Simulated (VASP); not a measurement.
# ZrC (Fm-3m) in VASP: relaxation of cell and atoms with PBE

Aim: the relaxation of cell and atoms of ZrC with PBE.

Everything below comes from runs of VASP 6.6.1. Logs are shortened: lines on timing, memory, paths and dates and some standing lists are left out, and cuts for length are marked.

## Step 1: The cell of the first run

It takes space group Fm-3m (No. 225, cubic). The conventional cell has a = 4.670 Å, b = 4.670 Å, c = 4.670 Å, α = 90.00°, β = 90.00°, γ = 90.00°. Zr (site symmetry m-3m) has 6 C at 2.33 Å within 3.1 Å. C (site symmetry m-3m) has 6 Zr at 2.33 Å within 3.1 Å.

## Step 2: Relaxation of cell and atoms, PBE

File INCAR:

```
SYSTEM = ZrC
PREC = Accurate
ENCUT = 600
EDIFF = 1E-7
ISMEAR = 0
SIGMA = 0.1
LREAL = .False.
LASPH = .True.
NELM = 120
ALGO = Normal
ISIF = 3
LWAVE = .False.
LCHARG = .False.
GGA = PE
IBRION = 2
NSW = 100
EDIFFG = -0.002
GGA_COMPAT = .False.
NELMIN = 4
```

File KPOINTS:

```
Automatic mesh
0
Gamma
  16 16 16
  0 0 0
```

File POSCAR:

```
ZrC
1.0
    0.0000000000      2.3350000000      2.3350000000
    2.3350000000      0.0000000000      2.3350000000
    2.3350000000      2.3350000000      0.0000000000
Zr C
1 1
Direct
    0.0000000000      0.0000000000      0.0000000000
    0.5000000000      0.5000000000      0.5000000000
```

Potentials or basis: VASP PAW PBE potentials, release 64 (Zr_sv, C).

The run is started by

```sh
$ cat potpaw_PBE.64/Zr_sv/POTCAR potpaw_PBE.64/C/POTCAR > POTCAR
$ mpirun -np 1 vasp_std > vasp.out
```

OUTCAR:

```text
SYSTEM = ZrC
   PREC = Accurate
   ENCUT = 600
   EDIFF = 1E-7
   ISMEAR = 0
   LREAL = .False.
   LASPH = .True.
   NELM = 120
   ISIF = 3
   GGA = PE
   IBRION = 2
   NSW = 100
   EDIFFG = -0.002
   NELMIN = 4

 ion  position               nearest neighbor table
   1  0.000  0.000  0.000-   2 2.33   2 2.33   2 2.33   2 2.33   2 2.33   2 2.33
   2  0.500  0.500  0.500-   1 2.33   1 2.33   1 2.33   1 2.33   1 2.33   1 2.33

  LATTYP: Found a face centered cubic cell.
 ALAT       =     4.6700000000

  Lattice vectors:

 A1 = (   0.0000000000,   2.3350000000,   2.3350000000)
 A2 = (   2.3350000000,   0.0000000000,   2.3350000000)
 A3 = (   2.3350000000,   2.3350000000,   0.0000000000)

Analysis of symmetry for initial positions (statically):
=====================================================================
 Subroutine PRICEL returns:
 Original cell was already a primitive cell.

 Routine SETGRP: Setting up the symmetry group for a
 face centered cubic supercell.

 Subroutine GETGRP returns: Found 48 space group operations
 (whereof 48 operations were pure point group operations)
 out of a pool of 48 trial point group operations.

The static configuration has the point symmetry O_h .

Analysis of symmetry for dynamics (positions and initial velocities):
=====================================================================
 Subroutine PRICEL returns:
 Original cell was already a primitive cell.

 Routine SETGRP: Setting up the symmetry group for a
 face centered cubic supercell.

 Subroutine GETGRP returns: Found 48 space group operations
 (whereof 48 operations were pure point group operations)
 out of a pool of 48 trial point group operations.

The dynamic configuration has the point symmetry O_h .

 Subroutine INISYM returns: Found 48 space group operations
 (whereof 48 operations are pure point group operations),
 and found     1 'primitive' translations

----------------------------------------------------------------------------------------

                                     Primitive cell

  volume of cell :      25.4619

  direct lattice vectors                    reciprocal lattice vectors
     0.000000000  2.335000000  2.335000000    -0.214132762  0.214132762  0.214132762
     2.335000000  0.000000000  2.335000000     0.214132762 -0.214132762  0.214132762
     2.335000000  2.335000000  0.000000000     0.214132762  0.214132762 -0.214132762

  length of vectors
     3.302188668  3.302188668  3.302188668     0.370888824  0.370888824  0.370888824

  position of ions in fractional coordinates (direct lattice)
     0.000000000  0.000000000  0.000000000
     0.500000000  0.500000000  0.500000000

  ion indices of the primitive-cell ions
   primitive index   ion index
                 1           1
                 2           2

----------------------------------------------------------------------------------------

 KPOINTS: Automatic mesh

Automatic generation of k-mesh.
 Grid dimensions read from file:
 generate k-points for:   16   16   16

 Generating k-lattice:

  Cartesian coordinates                     Fractional coordinates (reciprocal lattice)
    -0.013383298  0.013383298  0.013383298     0.062500000  0.000000000  0.000000000
     0.013383298 -0.013383298  0.013383298     0.000000000  0.062500000  0.000000000
     0.013383298  0.013383298 -0.013383298     0.000000000  0.000000000  0.062500000

  Length of vectors
     0.023180551  0.023180551  0.023180551

  Shift w.r.t. Gamma in fractional coordinates (k-lattice)
     0.000000000  0.000000000  0.000000000

 Subroutine IBZKPT returns following result:
 ===========================================

 Found    145 irreducible k-points:

 Following reciprocal coordinates:
            Coordinates               Weight
  0.000000  0.000000  0.000000      1.000000
  0.062500  0.000000  0.000000      8.000000
  0.125000  0.000000  0.000000      8.000000
  0.187500  0.000000  0.000000      8.000000
  0.250000  0.000000  0.000000      8.000000
  0.312500  0.000000  0.000000      8.000000
[... 16 lines left out ...]
 -0.125000  0.062500  0.000000     24.000000
 -0.062500  0.062500  0.000000     12.000000
 [... further k-points ...]
   k-points           NKPTS =    145   k-points in BZ     NKDIM =    145   number of bands    NBANDS=     12
   number of dos      NEDOS =    301   number of ions     NIONS =      2
   total plane-waves  NPLWV =  21952
   dimension x,y,z NGX =    28 NGY =   28 NGZ =   28
   dimension x,y,z NGXF=    56 NGYF=   56 NGZF=   56
   ions per type =               1   1
   NGX,Y,Z   is equivalent  to a cutoff of  14.10, 14.10, 14.10 a.u.
   NGXF,Y,Z  is equivalent  to a cutoff of  28.19, 28.19, 28.19 a.u.
 SYSTEM =  ZrC
   PREC   = accura    normal or accurate (medium, high low for compatibility)
   ISTART =      0    job   : 0-new  1-cont  2-samecut
   ICHARG =      2    charge: 1-file 2-atom 10-const
   ISPIN  =      1    spin polarized calculation?
   LNONCOLLINEAR =      F non collinear calculations
   LSORBIT =      F    spin-orbit coupling
   LASPH  =      T    aspherical Exc in radial PAW
   ENCUT  =  600.0 eV  44.10 Ry    6.64 a.u.   6.60  6.60  6.60*2*pi/ulx,y,z
   NELM   =    120;   NELMIN=  4; NELMDL= -5     # of ELM steps
   EDIFF  = 0.1E-06   stopping-criterion for ELM
   LREAL  =      F    real-space projection
   EDIFFG = -.2E-02   stopping-criterion for IOM
   NSW    =    100    number of steps for IOM
   IBRION =      2    ionic relax: 0-MD 1-quasi-New 2-CG
   NFREE  =      1    steps in history (QN), initial steepest desc. (CG)
   ISIF   =      3    stress and relaxation
   ISYM   =      2    0-nonsym 1-usesym 2-fastsym
   POTIM  = 0.5000    time-step for ionic-motion
   TEBEG  =    0.0;   TEEND  =   0.0 temperature during run
   PSTRESS=    0.0 pullay stress
   NELECT =      16.0000    total number of electrons
   NUPDOWN=      -1.0000    fix difference up-down
   EMIN   =  10.00;   EMAX   =-10.00  energy-range for DOS
   EFERMI =   0.00;   METHOD = LEGACY
   ISMEAR =     0;   SIGMA  =   0.10  broadening in eV -4-tet -1-fermi 0-gaus
   EFERMI_NEDOS =   21; number of points for ismear=-14 and -15
   IALGO  =     38    algorithm
   IMIX   =      4    mixing-type and parameters
     AMIX     =   0.40;   BMIX     =  1.00
     AMIX_MAG =   1.60;   BMIX_MAG =  1.00
  volume/ion in A,a.u.               =      12.73        85.91
  Fermi-wavevector in a.u.,A,eV,Ry     =   1.402226  2.649822 26.752280  1.966237
  Thomas-Fermi vector in A             =   2.525009
   LORBIT       =      0    0 simple, 1 ext, 2 COOP (PROOUT), +10 PAW based schemes
   GGA     = PE    functional components
   LHFCALC =     F    Hartree Fock is set to
   AEXX    =    0.0000 exact exchange contribution
   IVDW    =     0    specifies the selected vdW correction
   LEPSILON=     F    determine dielectric tensor
   LRPA    =     F    only Hartree local field effects (RPA)
 conjugate gradient relaxation of ions
 non-spin polarized calculation
 Gauss-broadening in eV      SIGMA  =   0.10
  energy-cutoff  :      600.00
  volume of cell :       25.46
 maximum number of plane-waves:       877
   NGX = 13   NGY = 13   NGZ = 13

--------------------------------------- Ionic step        1  -------------------------------------------

 number of electron      16.0000000 magnetization

 Free energy of the ion-electron system (eV)
  ---------------------------------------------------
  ext. energy  EPLUGINS =         0.00000000
  ---------------------------------------------------
  free energy    TOTEN  =       -19.45059215 eV

  energy without entropy =      -19.44879475  energy(sigma->0) =      -19.44969345

------------------------ aborting loop because EDIFF is reached ----------------------------------------

  FORCE on cell =-STRESS in cart. coord.  units (eV):
  Direction    XX          YY          ZZ          XY          YZ          ZX
  --------------------------------------------------------------------------------------
  -------------------------------------------------------------------------------------
  Total        0.9457261      0.9457261      0.9457261     -0.0000000     -0.0000000     -0.0000000
  in kB       59.5093611     59.5093611     59.5093611     -0.0000000     -0.0000000     -0.0000000
  external PRESSURE =      59.5093611 kB  Pullay stress =       0.0000000 kB
[... 89 lines left out ...]
  FREE ENERGIE OF THE ION-ELECTRON SYSTEM (eV)
  ---------------------------------------------------
  free  energy   TOTEN  =       -19.4625105731 eV

  energy  without entropy=      -19.4605682038  energy(sigma->0) =      -19.46153939

[... ionic steps 4 to 14 ...]

--------------------------------------- Ionic step       15  -------------------------------------------

 number of electron      16.0000000 magnetization

------------------------ aborting loop because EDIFF is reached ----------------------------------------

  FORCE on cell =-STRESS in cart. coord.  units (eV):
  Direction    XX          YY          ZZ          XY          YZ          ZX
  --------------------------------------------------------------------------------------
  -------------------------------------------------------------------------------------
  Total        0.0062832      0.0062832      0.0062832      0.0000000      0.0000000      0.0000000
  in kB        0.3854806      0.3854806      0.3854806      0.0000000      0.0000000      0.0000000
  external PRESSURE =       0.3854806 kB  Pullay stress =       0.0000000 kB
[... 57 lines left out ...]
  energy  without entropy=      -19.4605717973  energy(sigma->0) =      -19.46154199

--------------------------------------- Ionic step       17  -------------------------------------------

 number of electron      16.0000000 magnetization

 Free energy of the ion-electron system (eV)
  ---------------------------------------------------
  ext. energy  EPLUGINS =         0.00000000
  ---------------------------------------------------
  free energy    TOTEN  =       -19.46251241 eV

  energy without entropy =      -19.46057145  energy(sigma->0) =      -19.46154193

 E-fermi :   9.5327     XC(G=0): -12.1036

 val. band max:        9.5247950567   @ k =   0.3125   0.2500   0.0000
 cond. band min:       9.5342209134   @ k =   0.4375   0.4375   0.0000
 fundamental gap:      0.0094258567
 Fermi energy:         9.5327148606

 k-point     1 :       0.0000    0.0000    0.0000
  band No.  band energies     occupation
      1     -38.5851      2.00000
      2     -16.2997      2.00000
      3     -16.2997      2.00000
      4     -16.2997      2.00000
      5      -1.7423      2.00000
      6      10.4765      0.00000
      7      10.4765      0.00000
      8      10.4765      0.00000
      9      10.6356      0.00000
     10      10.6356      0.00000
     11      10.6356      0.00000
     12      12.3385      0.00000
[... 331 lines left out ...]
 k-point    24 :      -0.0625    0.0625    0.0000
  band No.  band energies     occupation
      1     -38.5754      2.00000
      2     -16.3812      2.00000
      3     -16.3214      2.00000
      4     -16.3013      2.00000
      5      -1.5115      2.00000
      6       9.1551      2.00000
      7       9.3677      1.98037
      8       9.5127      1.22330
      9      10.7775      0.00000
     10      11.3948      0.00000
     11      11.4782      0.00000
     12      12.9577      0.00000

 [... further k-points ...]

------------------------ aborting loop because EDIFF is reached ----------------------------------------

  FORCE on cell =-STRESS in cart. coord.  units (eV):
  Direction    XX          YY          ZZ          XY          YZ          ZX
  --------------------------------------------------------------------------------------
  -------------------------------------------------------------------------------------
  Total        0.0012396      0.0012396      0.0012396      0.0000000      0.0000000      0.0000000
  in kB        0.0760402      0.0760402      0.0760402      0.0000000      0.0000000      0.0000000
  external PRESSURE =       0.0760402 kB  Pullay stress =       0.0000000 kB
[... 17 lines left out ...]
  FREE ENERGIE OF THE ION-ELECTRON SYSTEM (eV)
  ---------------------------------------------------
  free  energy   TOTEN  =       -19.4625124074 eV

  energy  without entropy=      -19.4605714545  energy(sigma->0) =      -19.46154193

 reached required accuracy - stopping structural energy minimisation
```

It took 9.5 min on 1 thread of Intel Xeon (Emerald Rapids), shared host; peak memory 0.21 GiB.

Results:

```yaml
Free_energy: -19.4625 eV
Relaxed_volume: 13.06 Å³/atom
Relaxed_cell: a = 3.330 Å, b = 3.330 Å, c = 3.330 Å, α = 60.00°, β = 60.00°, γ = 60.00°
Space_group_after_relaxing_to_0.1_Å: Fm-3m (No. 225)
Energy_gained_by_relaxing: 6.0 meV/atom
Ionic_steps: 17
Pressure_after_relaxing: 0.0 GPa
Band_gap_on_the_k_mesh: zero (bands 8 and 9 overlap by 1.30 eV)
```

The path:
```csv
step,energy change (eV),largest force (eV/Å),pressure (GPa),volume (Å³)
1,0.0000,0.0000,5.95,25.46
2,0.0193,0.0000,-8.58,27.24
3,-0.0119,0.0000,-0.06,26.13
4,-0.0119,0.0000,0.05,26.11
5,-0.0119,0.0000,0.05,26.11
6,-0.0119,0.0000,0.05,26.11
7,-0.0119,0.0000,0.05,26.11
8,-0.0119,0.0000,0.05,26.11
9,-0.0119,0.0000,0.05,26.11
10,-0.0119,0.0000,0.05,26.11
11,-0.0119,0.0000,0.05,26.11
12,-0.0119,0.0000,0.05,26.11
13,-0.0119,0.0000,0.05,26.11
14,-0.0119,0.0000,0.04,26.11
15,-0.0119,0.0000,0.04,26.11
16,-0.0119,0.0000,0.03,26.12
17,-0.0119,0.0000,0.01,26.12
```

Final structure:
```
Zr C
1.0
     0.00000    2.35492    2.35492
     2.35492    0.00000    2.35492
     2.35492    2.35492    0.00000
Zr C
1 1
Cartesian
  2.3549 0.0000 2.3549
  2.3549 2.3549 2.3549
```
